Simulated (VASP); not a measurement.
Wanted: the native input for a VASP 6.6.1 run.

```yaml
Task: single point
Functional: PBEsol
Potentials_or_basis: VASP PAW PBE potentials, release 64 (Bi_d, P)
Cutoff: 520 eV
k_mesh: 10 × 10 × 8
Occupations: gaussian, width 0.05 eV
Spin: no spin polarisation
Dipole_correction: no
Further_INCAR_settings: ALGO = Normal; EDIFF = 1e-06; NBANDS = 17
```

The structure of BiP lies in POSCAR:

```
BiP
1.0
    3.8174099530      0.0000000000      0.0000000000
   -1.9087049765      3.3059739960      0.0000000000
    0.0000000000      0.0000000000      3.7326639916
Bi P
1 1
Direct
    0.0000000000      0.0000000000      0.0000000000
    0.6666666667      0.3333333333      0.5000000000
```

One way to write it, as run:

INCAR

```
ALGO = Normal
EDIFF = 1E-6
ENCUT = 520
GGA = PS
ISIF = 2
ISMEAR = 0
LASPH = T
LCHARG = F
LREAL = F
LWAVE = F
NBANDS = 17
NELM = 80
PREC = Accurate
SIGMA = 0.05
```

KPOINTS

```
k-points
0
Gamma
  10 10 8
```

Potentials or basis: VASP PAW PBE potentials, release 64 (Bi_d, P).

Launch:

```bash
$ cat potpaw_PBE.64/Bi_d/POTCAR potpaw_PBE.64/P/POTCAR > POTCAR
$ mpirun -np 1 vasp_std > vasp.out
```

Results of the run:

```json
{"Pressure": "1.4 GPa", "Band gap on the k mesh": "zero (bands 10 and 11 overlap by 3.29 eV)"}
```

Caveat: the PAW data sets were made with another functional, which shifts forces and pressure a little; spin-orbit coupling is left out, which moves the levels of the heavy elements.

Run time: 45 s on 1 thread of Intel Xeon 8481C, with other jobs on the host, peak memory 0.19 GiB.
